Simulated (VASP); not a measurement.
# AlB2N3 (I4/mmm) in VASP: notebook

Runs on AlB2N3. Level: PBE. Tasks: single point.

Everything below comes from runs of VASP 6.6.1. Logs are shortened: lines on timing, memory, paths and dates and some standing lists are left out, and cuts for length are marked.

## Step 1: The cell of the first run

It takes space group I4/mmm (No. 139, tetragonal). The conventional cell has a = 3.079 Å, b = 3.079 Å, c = 13.062 Å, α = 90.00°, β = 90.00°, γ = 90.00°. Al (site symmetry 4/mmm) has 6 N at 2.18 Å within 2.9 Å. Within 2.9 Å of B (site symmetry 4mm) lie 6 N at 2.18 Å. N (site symmetry 4/mmm) has 4 Al at 2.18 Å and 2 B at 2.18 Å within 2.9 Å. N (site symmetry 4mm) has 5 B at 2.18 Å and 1 Al at 2.18 Å within 2.9 Å.

## Step 2: Single point, PBE

Contents of INCAR:

```
SYSTEM = AlB2N3
  ALGO = Normal
  EDIFF = 1E-6
  ENCUT = 600
  GGA = PE
  GGA_COMPAT = .FALSE.
  ISIF = 2
  ISMEAR = 0
  LASPH = .TRUE.
  LCHARG = .TRUE.
  LELF = .TRUE.
  LREAL = .FALSE.
  LVHAR = .TRUE.
  LWAVE = .FALSE.
  NBANDS = 21
  NELM = 120
  PREC = Accurate
  SIGMA = 0.1
```

Contents of KPOINTS:

```
k-points
0
G
  8 8 8
  0 0 0
```

Contents of POSCAR:

```
AlB2N3
1.0
   -1.5394171900      1.5394171900      6.5311939900
    1.5394171900     -1.5394171900      6.5311939900
    1.5394171900      1.5394171900     -6.5311939900
Al B N
1 2 3
Direct
    0.5000000000      0.5000000000      0.0000000000
    0.8333333300      0.8333333300      0.0000000000
    0.1666666700      0.1666666700      0.0000000000
    0.0000000000      0.0000000000      0.0000000000
    0.6666666700      0.6666666700      0.0000000000
    0.3333333300      0.3333333300      0.0000000000
```

Potentials or basis: VASP PAW PBE potentials, release 64 (Al, B, N).

Started as:

```sh
> cat potpaw_PBE.64/Al/POTCAR potpaw_PBE.64/B/POTCAR potpaw_PBE.64/N/POTCAR > POTCAR
> mpirun -np 1 vasp_std > vasp.out
```

OUTCAR:

```text
SYSTEM = AlB2N3
   EDIFF = 1E-6
   ENCUT = 600
   GGA = PE
   ISIF = 2
   ISMEAR = 0
   LASPH = .TRUE.
   LREAL = .FALSE.
   NELM = 120
   PREC = Accurate

 ion  position               nearest neighbor table
   1  0.500  0.500  0.000-   4 2.18   4 2.18   4 2.18   4 2.18   6 2.18   5 2.18
   2  0.833  0.833  0.000-
   3  0.167  0.167  0.000-
   4  0.000  0.000  0.000-   1 2.18   1 2.18   1 2.18   1 2.18
   5  0.667  0.667  0.000-   1 2.18
   6  0.333  0.333  0.000-   1 2.18

  LATTYP: Found a body centered tetragonal cell.
 ALAT       =     3.0788343800
 C/A-ratio  =     4.2426406775

  Lattice vectors:

 A1 = (  -1.5394171900,   1.5394171900,   6.5311939900)
 A2 = (   1.5394171900,  -1.5394171900,   6.5311939900)
 A3 = (   1.5394171900,   1.5394171900,  -6.5311939900)

Analysis of symmetry for initial positions (statically):
=====================================================================
 Subroutine PRICEL returns:
 Original cell was already a primitive cell.

 Routine SETGRP: Setting up the symmetry group for a
 body centered tetragonal supercell.

 Subroutine GETGRP returns: Found 16 space group operations
 (whereof 16 operations were pure point group operations)
 out of a pool of 16 trial point group operations.

The static configuration has the point symmetry D_4h.

Analysis of symmetry for dynamics (positions and initial velocities):
=====================================================================
 Subroutine PRICEL returns:
 Original cell was already a primitive cell.

 Routine SETGRP: Setting up the symmetry group for a
 body centered tetragonal supercell.

 Subroutine GETGRP returns: Found 16 space group operations
 (whereof 16 operations were pure point group operations)
 out of a pool of 16 trial point group operations.

The dynamic configuration has the point symmetry D_4h.

 Subroutine INISYM returns: Found 16 space group operations
 (whereof 16 operations are pure point group operations),
 and found     1 'primitive' translations

----------------------------------------------------------------------------------------

                                     Primitive cell

  volume of cell :      61.9106
[... 89 lines left out ...]
   ISTART =      0    job   : 0-new  1-cont  2-samecut
   ICHARG =      2    charge: 1-file 2-atom 10-const
   ISPIN  =      1    spin polarized calculation?
   LNONCOLLINEAR =      F non collinear calculations
   LSORBIT =      F    spin-orbit coupling
   LASPH  =      T    aspherical Exc in radial PAW
   ENCUT  =  600.0 eV  44.10 Ry    6.64 a.u.  13.75 13.75 13.75*2*pi/ulx,y,z
   NELM   =    120;   NELMIN=  2; NELMDL= -5     # of ELM steps
   EDIFF  = 0.1E-05   stopping-criterion for ELM
   LREAL  =      F    real-space projection
   EDIFFG = 0.1E-04   stopping-criterion for IOM
   NSW    =      0    number of steps for IOM
   IBRION =     -1    ionic relax: 0-MD 1-quasi-New 2-CG
   NFREE  =      0    steps in history (QN), initial steepest desc. (CG)
   ISIF   =      2    stress and relaxation
   ISYM   =      2    0-nonsym 1-usesym 2-fastsym
   POTIM  = 0.5000    time-step for ionic-motion
   TEBEG  =    0.0;   TEEND  =   0.0 temperature during run
   PSTRESS=    0.0 pullay stress
   NELECT =      24.0000    total number of electrons
   NUPDOWN=      -1.0000    fix difference up-down
   EMIN   =  10.00;   EMAX   =-10.00  energy-range for DOS
   EFERMI =   0.00;   METHOD = LEGACY
   ISMEAR =     0;   SIGMA  =   0.10  broadening in eV -4-tet -1-fermi 0-gaus
   EFERMI_NEDOS =   21; number of points for ismear=-14 and -15
   IALGO  =     38    algorithm
   IMIX   =      4    mixing-type and parameters
     AMIX     =   0.40;   BMIX     =  1.00
     AMIX_MAG =   1.60;   BMIX_MAG =  1.00
  volume/ion in A,a.u.               =      10.32        69.63
  Fermi-wavevector in a.u.,A,eV,Ry     =   1.193686  2.255740 19.386760  1.424887
  Thomas-Fermi vector in A             =   2.329695
   LORBIT       =      0    0 simple, 1 ext, 2 COOP (PROOUT), +10 PAW based schemes
   GGA     = PE    functional components
   LHFCALC =     F    Hartree Fock is set to
   AEXX    =    0.0000 exact exchange contribution
   IVDW    =     0    specifies the selected vdW correction
   LEPSILON=     F    determine dielectric tensor
   LRPA    =     F    only Hartree local field effects (RPA)
 non-spin polarized calculation
 Gauss-broadening in eV      SIGMA  =   0.10
  energy-cutoff  :      600.00
  volume of cell :       61.91
 maximum number of plane-waves:      2087
   NGX = 27   NGY = 27   NGZ = 27

 number of electron      24.0000000 magnetization

 Free energy of the ion-electron system (eV)
  ---------------------------------------------------
  ext. energy  EPLUGINS =         0.00000000
  ---------------------------------------------------
  free energy    TOTEN  =       -35.30672229 eV

  energy without entropy =      -35.29783656  energy(sigma->0) =      -35.30227943

 E-fermi :   4.2066     XC(G=0): -10.9029

 val. band max:        4.1884169532   @ k =   0.2500  -0.0000   0.0000
 cond. band min:       4.2234846388   @ k =  -0.1250   0.1250   0.1250
 fundamental gap:      0.0350676856
 Fermi energy:         4.2066322347

 k-point     1 :       0.0000    0.0000    0.0000
  band No.  band energies     occupation
      1     -11.2262      2.00000
      2      -9.1985      2.00000
      3      -9.1832      2.00000
      4      -0.5688      2.00000
      5      -0.4015      2.00000
      6       2.1305      2.00000
[... 565 lines left out ...]
     20      11.6051      0.00000
     21      11.6945      0.00000

 [... further k-points ...]
[... 5 lines left out ...]
  --------------------------------------------------------------------------------------
  -------------------------------------------------------------------------------------
  Total      -19.9332315    -19.9332315    -19.4925678      0.0000000      0.0000000     -0.0000000
  in kB     -515.8495479   -515.8495479   -504.4456695      0.0000000      0.0000000     -0.0000000
  external PRESSURE =    -512.0482551 kB  Pullay stress =       0.0000000 kB

 VOLUME and BASIS-vectors are now :
 -----------------------------------------------------------------------------
  energy-cutoff  :      600.00
  volume of cell :       61.91
      direct lattice vectors                 reciprocal lattice vectors
    -1.539417190  1.539417190  6.531193990     0.000000000  0.324798244  0.076555680
     1.539417190 -1.539417190  6.531193990     0.324798244  0.000000000  0.076555680
     1.539417190  1.539417190 -6.531193990     0.324798244  0.324798244  0.000000000

 POSITION                                       TOTAL-FORCE (eV/Angst)
 -----------------------------------------------------------------------------------
      0.00000      0.00000      6.53119         0.000000      0.000000      0.000000
      0.00000      0.00000     10.88532         0.000000      0.000000     -0.728402
      0.00000      0.00000      2.17706        -0.000000     -0.000000      0.728402
      0.00000      0.00000      0.00000         0.000000      0.000000      0.000000
      0.00000      0.00000      8.70826         0.000000      0.000000      0.849301
      0.00000      0.00000      4.35413        -0.000000     -0.000000     -0.849301
 -----------------------------------------------------------------------------------
    total drift:                                0.000000      0.000000      0.000000

  FREE ENERGIE OF THE ION-ELECTRON SYSTEM (eV)
  ---------------------------------------------------
  free  energy   TOTEN  =       -35.3067222944 eV

  energy  without entropy=      -35.2978365628  energy(sigma->0) =      -35.30227943
```

It took 3.8 min on 1 thread of Oxide Virtual Turin-like, shared host; peak memory 0.4 GiB.

What came out:

| Item | Value |
| --- | --- |
| Free energy | -35.3067 eV |
| Pressure | -51.2 GPa |
| Largest force | 0.849 eV/Å |
| Band gap on the k mesh | zero (bands 12 and 13 overlap by 1.00 eV) |

Forces on the atoms (eV/Å):
```
Al   0.000  0.000  0.000
B    0.000  0.000 -0.728
B    0.000  0.000  0.728
N    0.000  0.000  0.000
N    0.000  0.000  0.849
N    0.000  0.000 -0.849
```

Levels at points of the mesh, in eV from the Fermi level:
| k point | band 8 | band 9 | band 10 | band 11 | band 12 | band 13 | band 14 | band 15 | band 16 | band 17 |
| --- | --- | --- | --- | --- | --- | --- | --- | --- | --- | --- |
| (0.00, 0.00, 0.00) | -1.92 | -1.92 | -0.25 | -0.25 | -0.20 | -0.20 | 0.21 | 3.16 | 6.97 | 6.98 |
| (0.50, 0.00, 0.00) | -2.14 | -0.84 | -0.24 | -0.09 | -0.05 | 3.02 | 3.44 | 4.01 | 4.19 | 4.30 |
| (0.50, 0.50, 0.00) | -3.73 | -3.70 | -3.43 | -2.45 | -2.45 | -0.83 | 1.69 | 3.63 | 6.30 | 7.02 |
| (0.50, 0.50, 0.50) | -2.47 | -1.02 | -1.02 | -0.74 | -0.74 | -0.60 | 2.85 | 4.14 | 5.09 | 6.71 |

Caveat: the cell stands under tension.

## Step 3: Single point, PBE

This run uses another cell than the first one, of 6.70 Å³/atom.

Contents of INCAR:

```
SYSTEM = AlB2N3
PREC = Accurate
ENCUT = 600
EDIFF = 1E-6
ISMEAR = 0
SIGMA = 0.02
LREAL = .False.
LASPH = .True.
NELM = 120
ALGO = Normal
ISIF = 2
LWAVE = .False.
LCHARG = .False.
GGA = PE
NBANDS = 21
GGA_COMPAT = .False.
```

Contents of KPOINTS:

```
Automatic mesh
0
Gamma
  14 14 14
  0 0 0
```

Contents of POSCAR:

```
AlB2N3
1.0
   -1.3563854863      1.3563854863      5.4585606297
    1.3563854863     -1.3563854863      5.4585606297
    1.3563854863      1.3563854863     -5.4585606297
Al B N
1 2 3
Direct
    0.5000000000      0.5000000000      0.0000000000
    0.8198405495      0.8198405495      0.0000000000
    0.1801594505      0.1801594505      0.0000000000
    0.0000000000      0.0000000000      0.0000000000
    0.6800956728      0.6800956728      0.0000000000
    0.3199043272      0.3199043272      0.0000000000
```

Potentials or basis: VASP PAW PBE potentials, release 64 (Al, B, N).

Started as:

```sh
> cat potpaw_PBE.64/Al/POTCAR potpaw_PBE.64/B/POTCAR potpaw_PBE.64/N/POTCAR > POTCAR
> mpirun -np 1 vasp_std > vasp.out
```

OUTCAR:

```text
SYSTEM = AlB2N3
   PREC = Accurate
   ENCUT = 600
   EDIFF = 1E-6
   ISMEAR = 0
   LREAL = .False.
   LASPH = .True.
   NELM = 120
   ISIF = 2
   GGA = PE

 ion  position               nearest neighbor table
   1  0.500  0.500  0.000-   4 1.92   4 1.92   4 1.92   4 1.92   6 1.97   5 1.97   3 2.75   3 2.75
                             2 2.75   2 2.75   2 2.75   3 2.75   2 2.75   3 2.75
   2  0.820  0.820  0.000-   5 1.53   6 1.92   6 1.92   6 1.92   6 1.92   4 1.97   1 2.75   1 2.75
                             1 2.75   1 2.75
   3  0.180  0.180  0.000-   6 1.53   5 1.92   5 1.92   5 1.92   5 1.92   4 1.97   1 2.75   1 2.75
                             1 2.75   1 2.75
   4  0.000  0.000  0.000-   1 1.92   1 1.92   1 1.92   1 1.92   3 1.97   2 1.97
   5  0.680  0.680  0.000-   2 1.53   3 1.92   3 1.92   3 1.92   3 1.92   1 1.97
   6  0.320  0.320  0.000-   3 1.53   2 1.92   2 1.92   2 1.92   2 1.92   1 1.97

  LATTYP: Found a body centered tetragonal cell.
 ALAT       =     2.7127709726
 C/A-ratio  =     4.0243431420

  Lattice vectors:

 A1 = (  -1.3563854863,   1.3563854863,   5.4585606297)
 A2 = (   1.3563854863,  -1.3563854863,   5.4585606297)
 A3 = (   1.3563854863,   1.3563854863,  -5.4585606297)

Analysis of symmetry for initial positions (statically):
[... 180 lines left out ...]
  energy without entropy =      -41.72705665  energy(sigma->0) =      -41.72705665

 E-fermi :   9.5390     XC(G=0): -12.8177

 val. band max:        9.4541211107   @ k =   0.5000   0.5000   0.3571
 cond. band min:      10.3138862889   @ k =   0.5000   0.5000   0.0000
 fundamental gap:      0.8597651782
 Fermi energy:         9.5389973531

 k-point     1 :       0.0000    0.0000    0.0000
  band No.  band energies     occupation
      1     -10.8433      2.00000
      2      -7.2370      2.00000
      3      -6.1275      2.00000
      4       2.6636      2.00000
      5       2.8499      2.00000
      6       4.4457      2.00000
[... 565 lines left out ...]
     20      20.1819      0.00000
     21      20.8486      0.00000

 [... further k-points ...]
[... 5 lines left out ...]
  --------------------------------------------------------------------------------------
  -------------------------------------------------------------------------------------
  Total       -0.0927293     -0.0927293     -0.0387148      0.0000000     -0.0000000      0.0000000
  in kB       -3.6984799     -3.6984799     -1.5441259      0.0000000     -0.0000000      0.0000000
  external PRESSURE =      -2.9803619 kB  Pullay stress =       0.0000000 kB

 VOLUME and BASIS-vectors are now :
 -----------------------------------------------------------------------------
  energy-cutoff  :      600.00
  volume of cell :       40.17
      direct lattice vectors                 reciprocal lattice vectors
    -1.356385486  1.356385486  5.458560630     0.000000000  0.368626769  0.091599239
     1.356385486 -1.356385486  5.458560630     0.368626769  0.000000000  0.091599239
     1.356385486  1.356385486 -5.458560630     0.368626769  0.368626769  0.000000000

 POSITION                                       TOTAL-FORCE (eV/Angst)
 -----------------------------------------------------------------------------------
      0.00000      0.00000      5.45856         0.000000      0.000000      0.000000
      0.00000      0.00000      8.95030         0.000000      0.000000      0.035153
      0.00000      0.00000      1.96682        -0.000000     -0.000000     -0.035153
      0.00000      0.00000      0.00000         0.000000      0.000000      0.000000
      0.00000      0.00000      7.42469        -0.000000     -0.000000     -0.029897
      0.00000      0.00000      3.49243        -0.000000     -0.000000      0.029897
 -----------------------------------------------------------------------------------
    total drift:                               -0.000000      0.000000     -0.000000

  FREE ENERGIE OF THE ION-ELECTRON SYSTEM (eV)
  ---------------------------------------------------
  free  energy   TOTEN  =       -41.7270566512 eV

  energy  without entropy=      -41.7270566512  energy(sigma->0) =      -41.72705665
```

OSZICAR:

```text
N       E                     dE             d eps       ncg     rms          rms(c)
DAV:   1     0.781533432124E+02    0.78153E+02   -0.13487E+04 10248   0.123E+03
DAV:   2    -0.403929567951E+02   -0.11855E+03   -0.11274E+03 12955   0.262E+02
DAV:   3    -0.457135192797E+02   -0.53206E+01   -0.52872E+01 14101   0.536E+01
DAV:   4    -0.457432952342E+02   -0.29776E-01   -0.29756E-01 12832   0.400E+00
DAV:   5    -0.457434876879E+02   -0.19245E-03   -0.19244E-03 13572   0.339E-01    0.125E+01
DAV:   6    -0.416987968939E+02    0.40447E+01   -0.12065E+01 13273   0.230E+01    0.439E+00
DAV:   7    -0.417439460355E+02   -0.45149E-01   -0.95719E-01 12406   0.681E+00    0.312E+00
DAV:   8    -0.417307383096E+02    0.13208E-01   -0.83500E-02 12283   0.221E+00    0.686E-01
DAV:   9    -0.417271337240E+02    0.36046E-02   -0.19556E-02 13551   0.120E+00    0.270E-01
DAV:  10    -0.417269872138E+02    0.14651E-03   -0.46218E-03 12343   0.434E-01    0.139E-01
DAV:  11    -0.417270536969E+02   -0.66483E-04   -0.24891E-04 12959   0.137E-01    0.374E-02
DAV:  12    -0.417270551078E+02   -0.14109E-05   -0.63650E-05 13853   0.758E-02    0.765E-03
DAV:  13    -0.417270568840E+02   -0.17761E-05   -0.14134E-05 11961   0.261E-02    0.673E-03
DAV:  14    -0.417270566512E+02    0.23280E-06   -0.91046E-07  6936   0.799E-03
   1 F= -.41727057E+02 E0= -.41727057E+02  d E =-.248035E-12
```

stdout:

```text
POSCAR found type information on POSCAR AlB N
 POSCAR found :  3 types and       6 ions
 scaLAPACK will be used
 LDA part: xc-table for (Slater+PW92), standard interpolation
 POSCAR, INCAR and KPOINTS ok, starting setup
 FFT: planning ... GRIDC
 FFT: planning ... GRID_SOFT
 FFT: planning ... GRID
 WAVECAR not read
 entering main loop
```

It took 13 min on 1 thread of Oxide Virtual Turin-like, shared host; peak memory 0.43 GiB.

Results:

```yaml
Free_energy: -41.7271 eV
Pressure: -0.3 GPa
Largest_force: 0.035 eV/Å
Band_gap_on_the_k_mesh: 0.86 eV (least direct gap 2.35 eV)
```

Forces in eV/Å, atoms in the order of the input:
```
Al   0.000  0.000  0.000
B    0.000  0.000  0.035
B    0.000  0.000 -0.035
N    0.000  0.000  0.000
N    0.000  0.000 -0.030
N    0.000  0.000  0.030
```

The gap in the log of VASP goes by the Fermi energy; the results here count the filled bands.